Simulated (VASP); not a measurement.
Here is a VASP 6.6.1 calculation.

Contents of POSCAR:

```
NiO2
1.0
    1.3857810925      0.8000810868      4.9620506893
   -1.3857810925      0.8000810868      4.9620506893
    0.0000000000     -1.6001621736      4.9620506893
Ni O
1 2
Direct
    0.0000000000      0.0000000000      0.0000000000
    0.6034691195      0.6034691195      0.6034691195
    0.3965308805      0.3965308805      0.3965308805
```

INCAR.step1

```
SYSTEM = NiO2
PREC = Accurate
ENCUT = 770
ISMEAR = 0
SIGMA = 0.02
LREAL = .False.
LASPH = .True.
NELM = 120
NBANDS = 22
GGA = PE
ALGO = Normal
EDIFF = 1E-5
LWAVE = .True.
LCHARG = .False.
GGA_COMPAT = .False.
```

Contents of INCAR.step2:

```
SYSTEM = NiO2
PREC = Accurate
ENCUT = 770
EDIFF = 1E-6
ISMEAR = 0
SIGMA = 0.02
LREAL = .False.
LASPH = .True.
NELM = 120
ALGO = Normal
ISIF = 2
LWAVE = .False.
LCHARG = .True.
METAGGA = R2SCAN
LMIXTAU = .True.
LELF = .True.
LVHAR = .True.
NBANDS = 22
ISTART = 1
GGA_COMPAT = .False.
```

The input KPOINTS:

```
regular mesh
0
Gamma
  12 12 12
  0 0 0
```

Potentials or basis: VASP PAW PBE potentials, release 64 (Ni_sv_GW, O).

The run is started by

```sh
$ cat potpaw_PBE.64/Ni_sv_GW/POTCAR potpaw_PBE.64/O/POTCAR > POTCAR
$ cp INCAR.step1 INCAR
$ mpirun -np 1 vasp_std > vasp.out
$ cp INCAR.step2 INCAR
$ mpirun -np 1 vasp_std > vasp.out
```

(1) Estimate the largest force.

(2) What does it give for the band gap on the k mesh?

Results:

(1) 0.063 eV/Å.

(2) 1.55 eV (least direct gap 1.76 eV).

Caveat: the PAW data sets were made with another functional, which shifts forces and pressure a little; the run has no spin polarisation.

Run time: the r2SCAN single point behind this (3 atoms in its input) took 27 min (wall time) on one MPI rank of Intel Xeon Platinum 8488C (Sapphire Rapids). The host was shared with other jobs, which can slow a run.
